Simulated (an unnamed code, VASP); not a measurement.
# AgPt3 in VASP and in the unnamed code

Contents of INCAR:

```
SYSTEM = AgPt3
ALGO = Normal ; EDIFF = 1E-8
ENCUT = 470 ; GGA_COMPAT = .False.
ISIF = 2 ; ISMEAR = -1
LASPH = .True. ; LCHARG = .False.
LEFG = .True. ; LREAL = .False.
LWAVE = .False. ; NBANDS = 44
NELM = 120 ; PREC = Accurate
SIGMA = 0.08
```

The input KPOINTS:

```
k-points
0
Gamma
  9 9 9
  0 0 0
```

The input POSCAR:

```
AgPt3
1.0
    3.9000000000      0.0000000000      0.0000000000
    0.0000000000      3.9000000000      0.0000000000
    0.0000000000      0.0000000000      3.9390000000
Ag Pt
1 3
Direct
    0.0000000000      0.0000000000      0.0000000000
    0.0000000000      0.5000000000      0.5000000000
    0.5000000000      0.0000000000      0.5000000000
    0.5000000000      0.5000000000      0.0000000000
```

Input for the unnamed code:

```yaml
crystal:
  lattice:
    - [3.9, 0.0, 0.0]
    - [0.0, 3.9, 0.0]
    - [0.0, 0.0, 3.939]
  atoms:
    - { symbol: Ag, position: [0.0, 0.0, 0.0] }
    - { symbol: Pt, position: [0.0, 0.5, 0.5] }
    - { symbol: Pt, position: [0.5, 0.0, 0.5] }
    - { symbol: Pt, position: [0.5, 0.5, 0.0] }
kpoints:
  mp_grid: { grid: [9, 9, 9] }
scf:
  occupations: { method: fermi_dirac, width: 0.08 }
hamiltonian:
  xc: lda
  pseudopotentials: { kind: paw }
output:
  forces: true
  stress: true
  eigenvalues: true
  efg: { contact_densities: true }
```

Change from the starting cell: zz strain of +1 %, PAW files.

Alike in both runs: task electric field gradients; functional LDA; k mesh 9 × 9 × 9; occupations fermi-dirac, width 0.08 eV; no spin polarisation.

|  | VASP | unnamed code |
| --- | --- | --- |
| version | VASP 6.6.1 | unnamed code |
| potentials or method | VASP PAW LDA potentials, release 64 (Ag_sv_GW, Pt_sv_GW) | PAW with the unnamed code's default frozen-core files, scalar-relativistic |
| plane-wave cutoff (eV) | 470 | 420 |
| valence electrons in the cell | 73 | 73 |

|  | VASP | unnamed code | unnamed code less VASP |
| --- | --- | --- | --- |
| size of Vzz on the site where it differs most (V/Å²) | 21.1 | 9.0 | -12.09 |

LDA's correlation is that of Perdew and Zunger in VASP and of Perdew and Wang (1992) in the unnamed code.

Spin-orbit coupling is off throughout.

Time and hardware:

|  | VASP | unnamed code |
| --- | --- | --- |
| wall time | not given | 9 s |
| run on | 1 core | 1 thread |
| processor | Intel Xeon Platinum 8259CL (Skylake/Cascade Lake) | Arm Neoverse V2 |
| launch command | `mpirun -np 1 vasp_std > vasp.out` | `dft run input.yaml --threads 1 --pin off --max-ram 4096MiB --backend cpu --events-out ev --progress --plain --runs-dir out` |

Each run was timed once on a shared host, so it is rough. A time includes anything else that the run computed. The unnamed code was a development build.
